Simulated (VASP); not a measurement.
# C in VASP: single point with r2SCAN

Aim: the single point of C with r2SCAN.

Everything below comes from runs of VASP 6.6.1. Logs are shortened: lines on timing, memory, paths and dates and some standing lists are left out, and cuts for length are marked.

### Step 1. The cell of the first run

The cell holds a slab with vacuum, 2 atoms: a = 2.456 Å, b = 2.456 Å, c = 28.000 Å, α = 90.00°, β = 90.00°, γ = 120.00°.

### Step 2. Single point, r2SCAN

File POSCAR:

```
C
1.0
    2.4561850976      0.0000000000      0.0000000000
   -1.2280925488      2.1271186909      0.0000000000
    0.0000000000      0.0000000000     28.0000000000
C
2
Direct
    0.3333333333      0.6666666667      0.5000000180
    0.6666666667      0.3333333333      0.4999999820
```

File INCAR.step1:

```
ALGO = Normal
DIPOL = 0.5 0.5 0.500
EDIFF = 1E-5
ENCUT = 580
GGA = PE
GGA_COMPAT = F
IDIPOL = 3
ISMEAR = 0
LASPH = T
LCHARG = F
LDIPOL = T
LREAL = F
LWAVE = T
NBANDS = 11
NELM = 120
NELMDL = -8
PREC = Accurate
SIGMA = 0.1
```

File INCAR.step2:

```
ALGO = Normal
DIPOL = 0.5 0.5 0.500
EDIFF = 1E-6
ENCUT = 580
GGA_COMPAT = F
IDIPOL = 3
ISIF = 2
ISMEAR = 0
ISTART = 1
LASPH = T
LCHARG = T
LDIPOL = T
LELF = T
LMIXTAU = T
LREAL = F
LVACPOTAV = T
LVHAR = T
LWAVE = F
METAGGA = R2SCAN
NBANDS = 11
NELM = 120
PREC = Accurate
SIGMA = 0.1
```

File KPOINTS:

```
k-points
0
Gamma
  9 9 1
```

Potentials or basis: VASP PAW PBE potentials, release 64 (C).

Run with:

```sh
cat potpaw_PBE.64/C/POTCAR > POTCAR
cp INCAR.step1 INCAR
mpirun -np 1 vasp_std > vasp.out
cp INCAR.step2 INCAR
mpirun -np 1 vasp_std > vasp.out
```

OUTCAR:

```text
EDIFF = 1E-6
   ENCUT = 580
   ISIF = 2
   ISMEAR = 0
   ISTART = 1
   LASPH = T
   LREAL = F
   METAGGA = R2SCAN
   NELM = 120
   PREC = Accurate

 ion  position               nearest neighbor table
   1  0.333  0.667  0.500-   2 1.42   2 1.42   2 1.42
   2  0.667  0.333  0.500-   1 1.42   1 1.42   1 1.42

  LATTYP: Found a hexagonal cell.
 ALAT       =     2.4561850976
 C/A-ratio  =    11.3997923151

  Lattice vectors:

 A1 = (   2.4561850976,   0.0000000000,   0.0000000000)
 A2 = (  -1.2280925488,   2.1271186909,   0.0000000000)
 A3 = (   0.0000000000,   0.0000000000,  28.0000000000)

Analysis of symmetry for initial positions (statically):
=====================================================================
 Subroutine PRICEL returns:
 Original cell was already a primitive cell.

 Routine SETGRP: Setting up the symmetry group for a
 hexagonal supercell.

 Subroutine GETGRP returns: Found 24 space group operations
 (whereof 24 operations were pure point group operations)
 out of a pool of 24 trial point group operations.

The static configuration has the point symmetry D_6h.

Analysis of symmetry for dynamics (positions and initial velocities):
=====================================================================
 Subroutine PRICEL returns:
 Original cell was already a primitive cell.

 Routine SETGRP: Setting up the symmetry group for a
 hexagonal supercell.

 Subroutine GETGRP returns: Found 24 space group operations
 (whereof 24 operations were pure point group operations)
 out of a pool of 24 trial point group operations.

The dynamic configuration has the point symmetry D_6h.

 Subroutine INISYM returns: Found 24 space group operations
 (whereof 24 operations are pure point group operations),
 and found     1 'primitive' translations

----------------------------------------------------------------------------------------

                                     Primitive cell

  volume of cell :     146.2887

  direct lattice vectors                    reciprocal lattice vectors
     2.456185098  0.000000000  0.000000000     0.407135440  0.235059756  0.000000000
    -1.228092549  2.127118691  0.000000000     0.000000000  0.470119512  0.000000000
     0.000000000  0.000000000 28.000000000     0.000000000  0.000000000  0.035714286

  length of vectors
     2.456185098  2.456185098 28.000000000     0.470119512  0.470119512  0.035714286

  position of ions in fractional coordinates (direct lattice)
     0.333333333  0.666666667  0.500000018
     0.666666667  0.333333333  0.499999982

  ion indices of the primitive-cell ions
   primitive index   ion index
                 1           1
                 2           2

----------------------------------------------------------------------------------------

 KPOINTS: k-points

Automatic generation of k-mesh.
 Grid dimensions read from file:
 generate k-points for:    9    9    1

 Generating k-lattice:

  Cartesian coordinates                     Fractional coordinates (reciprocal lattice)
     0.045237271  0.026117751  0.000000000     0.111111111  0.000000000  0.000000000
     0.000000000  0.052235501  0.000000000     0.000000000  0.111111111  0.000000000
     0.000000000  0.000000000  0.035714286     0.000000000  0.000000000  1.000000000

  Length of vectors
     0.052235501  0.052235501  0.035714286

  Shift w.r.t. Gamma in fractional coordinates (k-lattice)
     0.000000000  0.000000000  0.000000000

 Subroutine IBZKPT returns following result:
 ===========================================

 Found     12 irreducible k-points:

 Following reciprocal coordinates:
            Coordinates               Weight
  0.000000  0.000000  0.000000      1.000000
  0.111111 -0.000000  0.000000      6.000000
  0.222222 -0.000000  0.000000      6.000000
  0.333333  0.000000  0.000000      6.000000
  0.444444 -0.000000  0.000000      6.000000
  0.111111  0.111111  0.000000      6.000000
  0.222222  0.111111  0.000000     12.000000
  0.333333  0.111111  0.000000     12.000000
  0.444444  0.111111  0.000000      6.000000
  0.222222  0.222222  0.000000      6.000000
  0.333333  0.222222  0.000000     12.000000
  0.333333  0.333333  0.000000      2.000000
   k-points           NKPTS =     12   k-points in BZ     NKDIM =     12   number of bands    NBANDS=     11
   number of dos      NEDOS =    301   number of ions     NIONS =      2
   total plane-waves  NPLWV =  89600
   dimension x,y,z NGX =    20 NGY =   20 NGZ =  224
   dimension x,y,z NGXF=    40 NGYF=   40 NGZF=  448
   ions per type =               2
   NGX,Y,Z   is equivalent  to a cutoff of  13.54, 13.54, 13.30 a.u.
   NGXF,Y,Z  is equivalent  to a cutoff of  27.07, 27.07, 26.60 a.u.
 SYSTEM =  unknown system
   PREC   = accura    normal or accurate (medium, high low for compatibility)
   ISTART =      1    job   : 0-new  1-cont  2-samecut
   ICHARG =      0    charge: 1-file 2-atom 10-const
   ISPIN  =      1    spin polarized calculation?
   LNONCOLLINEAR =      F non collinear calculations
   LSORBIT =      F    spin-orbit coupling
   LASPH  =      T    aspherical Exc in radial PAW
   ENCUT  =  580.0 eV  42.63 Ry    6.53 a.u.   4.82  4.82 54.98*2*pi/ulx,y,z
   NELM   =    120;   NELMIN=  2; NELMDL=  0     # of ELM steps
   EDIFF  = 0.1E-05   stopping-criterion for ELM
   LREAL  =      F    real-space projection
   EDIFFG = 0.1E-04   stopping-criterion for IOM
   NSW    =      0    number of steps for IOM
   IBRION =     -1    ionic relax: 0-MD 1-quasi-New 2-CG
   NFREE  =      0    steps in history (QN), initial steepest desc. (CG)
   ISIF   =      2    stress and relaxation
   ISYM   =      2    0-nonsym 1-usesym 2-fastsym
   POTIM  = 0.5000    time-step for ionic-motion
   TEBEG  =    0.0;   TEEND  =   0.0 temperature during run
   PSTRESS=    0.0 pullay stress
   NELECT =       8.0000    total number of electrons
   NUPDOWN=      -1.0000    fix difference up-down
   EMIN   =  10.00;   EMAX   =-10.00  energy-range for DOS
   EFERMI =   0.00;   METHOD = LEGACY
   ISMEAR =     0;   SIGMA  =   0.10  broadening in eV -4-tet -1-fermi 0-gaus
   EFERMI_NEDOS =   21; number of points for ismear=-14 and -15
   IALGO  =     38    algorithm
   IMIX   =      4    mixing-type and parameters
     AMIX     =   0.40;   BMIX     =  1.00
     AMIX_MAG =   1.60;   BMIX_MAG =  1.00
  volume/ion in A,a.u.               =      73.14       493.60
  Fermi-wavevector in a.u.,A,eV,Ry     =   0.621395  1.174267  5.253644  0.386132
  Thomas-Fermi vector in A             =   1.680884
   LORBIT       =      0    0 simple, 1 ext, 2 COOP (PROOUT), +10 PAW based schemes
   METAGGA = R2SCAN    functional components
   LHFCALC =     F    Hartree Fock is set to
   AEXX    =    0.0000 exact exchange contribution
   IVDW    =     0    specifies the selected vdW correction
   LEPSILON=     F    determine dielectric tensor
   LRPA    =     F    only Hartree local field effects (RPA)
 non-spin polarized calculation
 Gauss-broadening in eV      SIGMA  =   0.10
  energy-cutoff  :      580.00
  volume of cell :      146.29
 maximum number of plane-waves:      4671
 NGX is ok and might be reduce to    20

 number of electron       7.9999999 magnetization

 dipolmoment           0.000000      0.000000      0.000000 electrons x Angstroem

 Free energy of the ion-electron system (eV)
  ---------------------------------------------------
  ext. energy  EPLUGINS =         0.00000000
  ---------------------------------------------------
  free energy    TOTEN  =       -19.83183563 eV

  energy without entropy =      -19.82904951  energy(sigma->0) =      -19.83044257

 E-fermi :  -3.1877     XC(G=0):  -1.5503

 val. band max:       -3.1876804664   @ k =   0.3333   0.3333   0.0000
 cond. band min:      -3.1876802585   @ k =   0.3333   0.3333   0.0000
 fundamental gap:      0.0000002078
 Fermi energy:        -3.1876803623

 k-point     1 :       0.0000    0.0000    0.0000
  band No.  band energies     occupation
      1     -24.0549      2.00000
      2     -11.3324      2.00000
      3      -6.4231      2.00000
      4      -6.4231      2.00000
      5       0.4465      0.00000
      6       1.1111      0.00000
      7       1.1539      0.00000
      8       1.6199      0.00000
      9       1.8218      0.00000
     10       2.6473      0.00000
     11       2.9512      0.00000

 k-point     2 :       0.1111   -0.0000    0.0000
  band No.  band energies     occupation
      1     -23.7449      2.00000
      2     -10.9625      2.00000
      3      -7.6294      2.00000
      4      -7.0379      2.00000
      5       0.8502      0.00000
      6       1.5190      0.00000
      7       1.5640      0.00000
      8       2.0279      0.00000
      9       2.2307      0.00000
     10       3.0545      0.00000
     11       3.3582      0.00000

 k-point     3 :       0.2222   -0.0000    0.0000
  band No.  band energies     occupation
      1     -22.8210      2.00000
      2     -10.3686      2.00000
      3      -9.8713      2.00000
      4      -8.2729      2.00000
      5       2.0608      0.00000
      6       2.7396      0.00000
      7       2.7943      0.00000
      8       3.2485      0.00000
      9       3.4570      0.00000
     10       4.2691      0.00000
     11       4.5750      0.00000

 k-point     4 :       0.3333    0.0000    0.0000
  band No.  band energies     occupation
      1     -21.3069      2.00000
      2     -13.4994      2.00000
      3      -9.3604      2.00000
      4      -8.1428      2.00000
      5       2.1127      0.00000
      6       4.0604      0.00000
      7       4.7887      0.00000
      8       4.8374      0.00000
      9       4.9388      0.00000
     10       5.2959      0.00000
     11       5.5115      0.00000

 k-point     5 :       0.4444   -0.0000    0.0000
  band No.  band energies     occupation
      1     -19.2955      2.00000
      2     -16.4103      2.00000
      3      -9.9601      2.00000
      4      -6.1798      2.00000
      5      -0.8019      0.00000
      6       4.6082      0.00000
      7       6.8898      0.00000
      8       7.6173      0.00000
      9       7.7158      0.00000
     10       8.1332      0.00000
     11       8.3641      0.00000

 k-point     6 :       0.1111    0.1111    0.0000
  band No.  band energies     occupation
      1     -23.1279      2.00000
      2     -10.2311      2.00000
      3      -9.3080      2.00000
      4      -8.2607      2.00000
      5       1.6584      0.00000
      6       2.3340      0.00000
      7       2.3843      0.00000
      8       2.8430      0.00000
      9       3.0488      0.00000
     10       3.8677      0.00000
     11       4.1732      0.00000

 k-point     7 :       0.2222    0.1111    0.0000
  band No.  band energies     occupation
      1     -21.9085      2.00000
      2     -11.9333      2.00000
      3      -9.7355      2.00000
      4      -8.8108      2.00000
      5       3.2716      0.00000
      6       3.4774      0.00000
      7       3.9734      0.00000
      8       4.0248      0.00000
      9       4.4756      0.00000
     10       4.6841      0.00000
     11       5.4920      0.00000

 k-point     8 :       0.3333    0.1111    0.0000
  band No.  band energies     occupation
      1     -20.1303      2.00000
      2     -14.8724      2.00000
      3     -10.6742      2.00000
      4      -6.8650      2.00000
      5       0.3921      0.00000
      6       5.6499      0.00000
      7       6.0901      0.00000
      8       6.3873      0.00000
      9       6.4869      0.00000
     10       6.9029      0.00000
     11       7.1412      0.00000

 k-point     9 :       0.4444    0.1111    0.0000
  band No.  band energies     occupation
      1     -18.3252      2.00000
      2     -17.1062      2.00000
      3     -10.9936      2.00000
      4      -5.4409      2.00000
      5      -1.4655      0.00000
      6       5.8949      0.00000
      7       8.7797      0.00000
      8       8.8902      0.00000
      9       9.2690      0.00000
     10       9.6832      0.00000
     11       9.7633      0.00000

 k-point    10 :       0.2222    0.2222    0.0000
  band No.  band energies     occupation
      1     -20.4210      2.00000
      2     -13.5745      2.00000
      3     -11.8605      2.00000
      4      -7.1261      2.00000
      5       1.0750      0.00000
      6       5.2791      0.00000
      7       5.9562      0.00000
      8       6.0752      0.00000
      9       6.4783      0.00000
     10       6.7276      0.00000
     11       7.4705      0.00000

 k-point    11 :       0.3333    0.2222    0.0000
  band No.  band energies     occupation
      1     -18.4661      2.00000
      2     -15.8132      2.00000
      3     -12.9264      2.00000
      4      -5.1232      2.00000
      5      -1.3440      0.00000
      6       8.0231      0.00000
      7       8.2355      0.00000
      8       8.9343      0.00000
      9       8.9820      0.00000
     10       9.1462      0.00000
     11       9.5825      0.00000

 k-point    12 :       0.3333    0.3333    0.0000
  band No.  band energies     occupation
      1     -16.7167      2.00000
      2     -16.7167      2.00000
      3     -14.3750      2.00000
      4      -3.1877      1.00000
      5      -3.1877      1.00000
      6       7.9486      0.00000
      7      10.4081      0.00000
      8      10.4081      0.00000
      9      10.9312      0.00000
     10      12.1332      0.00000
     11      12.1332      0.00000

------------------------ aborting loop because EDIFF is reached ----------------------------------------

 vacuum level on the upper side and lower side of the slab       (xc-potential included)        -0.040        -0.040

  FORCE on cell =-STRESS in cart. coord.  units (eV):
  Direction    XX          YY          ZZ          XY          YZ          ZX
  --------------------------------------------------------------------------------------
  -------------------------------------------------------------------------------------
  Total        0.0662164      0.0662164     -0.0388862     -0.0000000      0.0000000      0.0000000
  in kB        0.7252127      0.7252127     -0.4258876     -0.0000000      0.0000000      0.0000000
  external PRESSURE =       0.3415126 kB  Pullay stress =       0.0000000 kB

 VOLUME and BASIS-vectors are now :
 -----------------------------------------------------------------------------
  energy-cutoff  :      580.00
  volume of cell :      146.29
      direct lattice vectors                 reciprocal lattice vectors
     2.456185098  0.000000000  0.000000000     0.407135440  0.235059756  0.000000000
    -1.228092549  2.127118691  0.000000000     0.000000000  0.470119512  0.000000000
     0.000000000  0.000000000 28.000000000     0.000000000  0.000000000  0.035714286

 POSITION                                       TOTAL-FORCE (eV/Angst)
 -----------------------------------------------------------------------------------
     -0.00000      1.41808     14.00000        -0.000000      0.000000      0.000000
      1.22809      0.70904     14.00000         0.000000      0.000000      0.000000
 -----------------------------------------------------------------------------------
    total drift:                                0.000000      0.000000      0.000000

  FREE ENERGIE OF THE ION-ELECTRON SYSTEM (eV)
  ---------------------------------------------------
  free  energy   TOTEN  =       -19.8318356333 eV

  energy  without entropy=      -19.8290495119  energy(sigma->0) =      -19.83044257

 vacuum level on the upper side and lower side of the slab         1.080         1.080
```

It took 3.3 min on 1 thread of Intel Xeon 8481C, shared host; peak memory 0.3 GiB.

What came out:

| Quantity | Value |
| --- | --- |
| Free energy | -19.8318 eV |
| Band gap on the k mesh | zero (filled and empty bands touch) |
| Work function of the upper face | 4.27 eV |
| Work function of the lower face | 4.27 eV |

Caveat: the PAW data sets were made with another functional, which shifts forces and pressure a little.
